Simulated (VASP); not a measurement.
# AlN (Cmc2_1) in VASP: notebook, part 2 of 2

VASP 6.6.1. Earlier steps stand in the parts before.

### Step 3. Single point, PBEsol (strained cell)

INCAR reads:

```
PREC = Accurate
ENCUT = 600
EDIFF = 1E-6
ISMEAR = 0
SIGMA = 0.02
LREAL = F
LASPH = T
NELM = 120
ALGO = Normal
ISIF = 2
LWAVE = F
LCHARG = F
GGA = PS
NBANDS = 16
GGA_COMPAT = F
```

KPOINTS reads:

```
regular mesh
0
Gamma
  8 8 4
```

POSCAR reads:

```
AlN
1.0
    3.1447209502      0.0000000000      0.0000000000
   -1.5723604751      2.6882423768      0.0000000000
    0.0000000000      0.0000000000      4.9724164719
Al N
2 2
Direct
    0.3329453378      0.6658906757     -0.0005265428
    0.6670546622      0.3341093243      0.4994734572
    0.3320441386      0.6640882771      0.3825265428
    0.6679558615      0.3359117229      0.8825265428
```

Potentials or basis: VASP PAW PBE potentials, release 64 (Al, N).

Run with:

```sh
$ cat potpaw_PBE.64/Al/POTCAR potpaw_PBE.64/N/POTCAR > POTCAR
$ mpirun -np 1 vasp_std > vasp.out
```

OUTCAR:

```text
PREC = Accurate
   ENCUT = 600
   EDIFF = 1E-6
   ISMEAR = 0
   LREAL = F
   LASPH = T
   NELM = 120
   ISIF = 2
   GGA = PS

 ion  position               nearest neighbor table
   1  0.333  0.666  0.999-   4 1.89   4 1.90   4 1.90   3 1.90   2 3.07   2 3.07   2 3.07   2 3.07
                             2 3.07   2 3.07
   2  0.667  0.334  0.499-   3 1.89   3 1.90   3 1.90   4 1.90   1 3.07   1 3.07   1 3.07   1 3.07
                             1 3.07   1 3.07
   3  0.332  0.664  0.383-   2 1.89   2 1.90   2 1.90   1 1.90
   4  0.668  0.336  0.883-   1 1.89   1 1.90   1 1.90   2 1.90

  Warning from LATTYP: Monoclinic adjustment (A1->A3, A2->A1, A3->A2)!
  LATTYP: Found a base centered orthorhombic cell.
 ALAT       =     3.1447209502
 B/A-ratio  =     1.7096858000
 C/A-ratio  =     1.5811948184

  Lattice vectors:

 A1 = (   1.5723604751,  -2.6882423768,   0.0000000000)
 A2 = (   1.5723604751,   2.6882423768,   0.0000000000)
 A3 = (   0.0000000000,   0.0000000000,   4.9724164719)

Analysis of symmetry for initial positions (statically):
=====================================================================
 Subroutine PRICEL returns:
[... 175 lines left out ...]

  energy without entropy =      -31.31173201  energy(sigma->0) =      -31.31173201

 E-fermi :   6.1811     XC(G=0): -11.0797

 val. band max:        6.0431112141   @ k =   0.0000   0.0000   0.0000
 cond. band min:      10.0826452590   @ k =   0.0000   0.0000   0.0000
 fundamental gap:      4.0395340448
 Fermi energy:         6.1810785337

 k-point     1 :       0.0000    0.0000    0.0000
  band No.  band energies     occupation
      1      -9.1273      2.00000
      2      -6.9381      2.00000
      3      -0.0011      2.00000
      4       5.0448      2.00000
      5       5.1617      2.00000
      6       5.7318      2.00000
[... 433 lines left out ...]
      3       1.2051      2.00000
      4       2.7059      2.00000
      5       3.3107      2.00000
      6       4.5833      2.00000
[... 8 lines left out ...]
     15      18.2166      0.00000
     16      19.1913      0.00000

 [... further k-points ...]
[... 5 lines left out ...]
  --------------------------------------------------------------------------------------
  -------------------------------------------------------------------------------------
  Total       -0.8515386     -0.0428959     -0.0430136      0.0000000      0.0000000      0.0000000
  in kB      -32.4561428     -1.6349654     -1.6394512      0.0000000      0.0000000      0.0000000
  external PRESSURE =     -11.9101865 kB  Pullay stress =       0.0000000 kB

 VOLUME and BASIS-vectors are now :
 -----------------------------------------------------------------------------
  energy-cutoff  :      600.00
  volume of cell :       42.04
      direct lattice vectors                 reciprocal lattice vectors
     3.144720950  0.000000000  0.000000000     0.317993239  0.185995134  0.000000000
    -1.572360475  2.688242377  0.000000000     0.000000000  0.371990267  0.000000000
     0.000000000  0.000000000  4.972416472     0.000000000  0.000000000  0.201109462

 POSITION                                       TOTAL-FORCE (eV/Angst)
 -----------------------------------------------------------------------------------
     -0.00000      1.79008      4.96980         0.000000      0.000167      0.000238
      1.57236      0.89817      2.48359        -0.000000     -0.000167      0.000238
      0.00000      1.78523      1.90208        -0.000000      0.000372     -0.000238
      1.57236      0.90301      4.38829         0.000000     -0.000372     -0.000238
 -----------------------------------------------------------------------------------
    total drift:                               -0.000000      0.000000      0.000137

  FREE ENERGIE OF THE ION-ELECTRON SYSTEM (eV)
  ---------------------------------------------------
  free  energy   TOTEN  =       -31.3117320051 eV

  energy  without entropy=      -31.3117320051  energy(sigma->0) =      -31.31173201
```

OSZICAR:

```text
N       E                     dE             d eps       ncg     rms          rms(c)
DAV:   1     0.456483104376E+02    0.45648E+02   -0.78792E+03  2016   0.100E+03
DAV:   2    -0.318115296739E+02   -0.77460E+02   -0.70495E+02  2832   0.207E+02
DAV:   3    -0.357139981731E+02   -0.39025E+01   -0.38891E+01  2640   0.486E+01
DAV:   4    -0.357385091700E+02   -0.24511E-01   -0.24510E-01  2408   0.415E+00
DAV:   5    -0.357388182545E+02   -0.30908E-03   -0.30908E-03  2656   0.465E-01    0.116E+01
DAV:   6    -0.313581899032E+02    0.43806E+01   -0.95210E+00  2496   0.234E+01    0.413E+00
DAV:   7    -0.313492172565E+02    0.89726E-02   -0.65566E-01  2168   0.567E+00    0.286E+00
DAV:   8    -0.313165071522E+02    0.32710E-01   -0.73908E-02  2392   0.244E+00    0.592E-01
DAV:   9    -0.313114435715E+02    0.50636E-02   -0.12746E-02  2728   0.881E-01    0.249E-01
DAV:  10    -0.313118222061E+02   -0.37863E-03   -0.15845E-03  2224   0.258E-01    0.157E-01
DAV:  11    -0.313117325854E+02    0.89621E-04   -0.14850E-04  2472   0.932E-02    0.335E-02
DAV:  12    -0.313117320051E+02    0.58026E-06   -0.69789E-06  2480   0.224E-02
   1 F= -.31311732E+02 E0= -.31311732E+02  d E =-.948958E-25
```

stdout:

```text
POSCAR found type information on POSCAR AlN
 POSCAR found :  2 types and       4 ions
 scaLAPACK will be used
 -----------------------------------------------------------------------------
|                                                                             |
|                                                                             |
|     You enforced a specific xc type in the INCAR file but a different       |
|     I HOPE YOU KNOW WHAT YOU ARE DOING!                                     |
|                                                                             |
 -----------------------------------------------------------------------------

 LDA part: xc-table for (Slater+PW92), standard interpolation
 POSCAR, INCAR and KPOINTS ok, starting setup
 FFT: planning ... GRIDC
 FFT: planning ... GRID_SOFT
 FFT: planning ... GRID
 WAVECAR not read
 entering main loop
```

Run time: 81 s. Hardware: 1 thread of Intel Xeon 8259CL, shared host; peak memory 0.2 GiB.

What came out:

```
Free energy            : -31.3117 eV
Pressure               : -1.2 GPa
Band gap on the k mesh : 4.04 eV
```

Levels at points of the mesh, in eV from the valence-band top:
```
           k point  band 5  band 6  band 7  band 8  band 9  band 10  band 11  band 12
(0.00, 0.00, 0.00)   -0.88   -0.31   -0.23    0.00    4.04     6.42    10.46    10.76
(0.50, 0.00, 0.00)   -3.41   -2.12   -1.84   -0.70    5.64     5.70     8.04    10.07
(0.00, 0.50, 0.00)   -3.37   -2.27   -1.79   -0.81    5.48     5.61     7.90    10.13
(0.00, 0.00, 0.50)   -0.67   -0.67   -0.56   -0.56    6.27     6.27    10.14    10.14
(0.50, 0.00, 0.50)   -1.49   -1.49   -1.39   -1.39    5.15     5.15     9.09     9.09
(0.00, 0.50, 0.50)   -1.62   -1.62   -1.39   -1.39    5.12     5.12     9.01     9.01
```

Caveat: the cell differs from its parent crystal (strained cell); the PAW data sets were made with another functional, which shifts forces and pressure a little.

### Step 4. Relaxation of the atoms, PBEsol (strained cell)

INCAR reads:

```
ALGO = Normal
EDIFF = 1E-7
EDIFFG = -0.002
ENCUT = 520
GGA = PS
GGA_COMPAT = F
IBRION = 2
ISIF = 2
ISMEAR = 0
LASPH = T
LCHARG = F
LREAL = F
LWAVE = F
NELM = 120
NELMIN = 4
NSW = 60
PREC = Accurate
SIGMA = 0.02
```

KPOINTS reads:

```
k-points
0
Gamma
  8 8 4
```

POSCAR reads:

```
AlN
1.0
    3.1447209502      0.0000000000      0.0000000000
   -1.5723604751      2.6897026833      0.0000000000
    0.0000000000      0.0000000000      4.9706222048
Al N
2 2
Direct
    0.3333333333      0.6666666667     -0.0000069372
    0.6666666667      0.3333333333      0.4999930628
    0.3333333333      0.6666666667      0.3820069372
    0.6666666667      0.3333333333      0.8820069372
```

Run with:

```sh
$ cat potpaw_PBE.64/Al/POTCAR potpaw_PBE.64/N/POTCAR > POTCAR
$ mpirun -np 1 vasp_std > vasp.out
```

It took 2.6 min on 1 thread of Intel Xeon 8259CL, shared host; peak memory 0.17 GiB.

It converged, with:

| Item | Value |
| --- | --- |
| Free energy | -31.3084 eV |
| Energy gained by relaxing | 0.4 meV/atom |
| Ionic steps | 7 |
| Pressure after relaxing | -1.1 GPa |
| Band gap on the k mesh | 4.04 eV |

Stress tensor (GPa, compression positive):
```
-3.11  0.00  0.00
 0.00 -0.15  0.00
 0.00  0.00  0.09
```

The path:
```csv
step,energy change (eV),largest force (eV/Å),pressure (GPa)
1,0.0000,0.1482,-1.00
2,-0.0013,0.0511,-1.07
3,-0.0015,0.0145,-1.06
4,-0.0015,0.0070,-1.06
5,-0.0015,0.0097,-1.06
6,-0.0015,0.0056,-1.06
7,-0.0015,0.0010,-1.06
```

Final structure:
```cif
data_structure
_symmetry_space_group_name_H-M 'P 1'
_symmetry_Int_Tables_number 1
_cell_length_a 3.1447
_cell_length_b 3.1156
_cell_length_c 4.9706
_cell_angle_alpha 90.000
_cell_angle_beta 90.000
_cell_angle_gamma 120.310
_cell_volume 42.04
loop_
_atom_site_label
_atom_site_type_symbol
_atom_site_fract_x
_atom_site_fract_y
_atom_site_fract_z
_atom_site_occupancy
Al1 Al 0.33293 0.66587 0.99942 1
Al2 Al 0.66707 0.33413 0.49942 1
N1 N 0.33214 0.66427 0.38258 1
N2 N 0.66786 0.33573 0.88258 1
```

Levels at points of the mesh, in eV from the valence-band top:
```tsv
k point	band 5	band 6	band 7	band 8	band 9	band 10	band 11	band 12
(0.00, 0.00, 0.00)	-0.89	-0.31	-0.24	0.00	4.04	6.41	10.45	10.76
(0.50, 0.00, 0.00)	-3.41	-2.13	-1.84	-0.70	5.64	5.70	8.03	10.07
(0.00, 0.50, 0.00)	-3.37	-2.27	-1.79	-0.81	5.47	5.62	7.90	10.13
(0.00, 0.00, 0.50)	-0.67	-0.67	-0.57	-0.57	6.27	6.27	10.14	10.14
(0.50, 0.00, 0.50)	-1.50	-1.50	-1.39	-1.39	5.15	5.15	9.08	9.08
(0.00, 0.50, 0.50)	-1.63	-1.63	-1.39	-1.39	5.12	5.12	9.01	9.01
```

Caveat: the cell differs from its parent crystal (strained cell); the PAW data sets were made with another functional, which shifts forces and pressure a little.

### Step 5. Relaxation of the atoms, PBEsol (strained cell)

INCAR reads:

```
SYSTEM = AlN
  PREC = Accurate
  ENCUT = 520
  EDIFF = 1E-7
  ISMEAR = 0
  SIGMA = 0.02
  LREAL = .FALSE.
  LASPH = .TRUE.
  NELM = 120
  ALGO = Normal
  ISIF = 2
  LWAVE = .FALSE.
  LCHARG = .FALSE.
  GGA = PS
  IBRION = 2
  NSW = 60
  EDIFFG = -0.002
  GGA_COMPAT = .FALSE.
  NELMIN = 4
```

KPOINTS reads:

```
Automatic mesh
0
G
  8 8 4
  0 0 0
```

POSCAR reads:

```
AlN
1.0
    3.1447209502      0.0000000000      0.0000000000
   -1.5723604751      2.6867988984      0.0000000000
    0.0000000000      0.0000000000      4.9728201814
Al N
2 2
Direct
    0.3329614227      0.6659228455     -0.0005779895
    0.6670385773      0.3340771545      0.4994220105
    0.3321116335      0.6642232671      0.3825779895
    0.6678883665      0.3357767329      0.8825779895
```

Run with:

```sh
$ cat potpaw_PBE.64/Al/POTCAR potpaw_PBE.64/N/POTCAR > POTCAR
$ mpirun -np 1 vasp_std > vasp.out
```

It took 82 s on 1 thread of Intel Xeon 8259CL, shared host; peak memory 0.17 GiB.

The run converged. Its results:

```
Free energy               : -31.3084 eV
Energy gained by relaxing : 0.0 meV/atom
Ionic steps               : 3
Pressure after relaxing   : -0.9 GPa
Band gap on the k mesh    : 4.05 eV
```

Stress tensor (GPa, compression positive):
```
-3.01  0.00  0.00
 0.00  0.21  0.00
 0.00  0.00  0.04
```

Final structure:
```yaml
crystal:
  lattice:
    - [3.14472, 0.00000, 0.00000]
    - [-1.57236, 2.68680, 0.00000]
    - [0.00000, 0.00000, 4.97282]
  atoms:
    - { symbol: Al, position: [0.33289, 0.66578, 0.99950] }
    - { symbol: Al, position: [0.66711, 0.33422, 0.49950] }
    - { symbol: N, position: [0.33202, 0.66405, 0.38250] }
    - { symbol: N, position: [0.66797, 0.33595, 0.88250] }
```

Levels at points of the mesh, in eV from the valence-band top:
```tsv
k point	band 6	band 7	band 8	band 9	band 10	band 11
(0.00, 0.00, 0.00)	-0.31	-0.22	0.00	4.05	6.43	10.46
(0.50, 0.00, 0.00)	-2.11	-1.84	-0.69	5.65	5.70	8.04
(0.00, 0.50, 0.00)	-2.27	-1.79	-0.82	5.48	5.61	7.90
(0.00, 0.00, 0.50)	-0.66	-0.56	-0.56	6.28	6.28	10.15
(0.50, 0.00, 0.50)	-1.48	-1.39	-1.39	5.15	5.15	9.09
(0.00, 0.50, 0.50)	-1.63	-1.39	-1.39	5.12	5.12	9.01
```

Caveat: the cell differs from its parent crystal (strained cell); the PAW data sets were made with another functional, which shifts forces and pressure a little.

### Step 6. The runs side by side

| task | cell | cutoff (eV) | gap on the mesh (eV) | pressure (GPa) |
| --- | --- | --- | --- | --- |
| single point | a = 3.145, b = 3.114, c = 4.972 Å, angles 90.0, 90.0, 120.3°, 4 atoms, atomic positions A | 600 | 4.04 | -1.2 |
| relaxation of the atoms | atoms relaxed from a = 3.145, b = 3.116, c = 4.971 Å, angles 90.0, 90.0, 120.3°, 4 atoms, atomic positions B | 520 | 4.04 | -1.1 |
| relaxation of the atoms | atoms relaxed from a = 3.145, b = 3.113, c = 4.973 Å, angles 90.0, 90.0, 120.3°, 4 atoms, atomic positions C | 520 | 4.05 | -0.9 |

Alike in all rows: level PBEsol; potentials or basis VASP PAW PBE potentials, release 64 (Al, N); no spin polarisation; k mesh 8 × 8 × 4; smearing gaussian 0.02 eV.

Caveats: the PAW data sets were made with another functional, which shifts forces and pressure a little.

Total energies depend on the potentials used, so only differences within one code and one set of settings carry meaning.
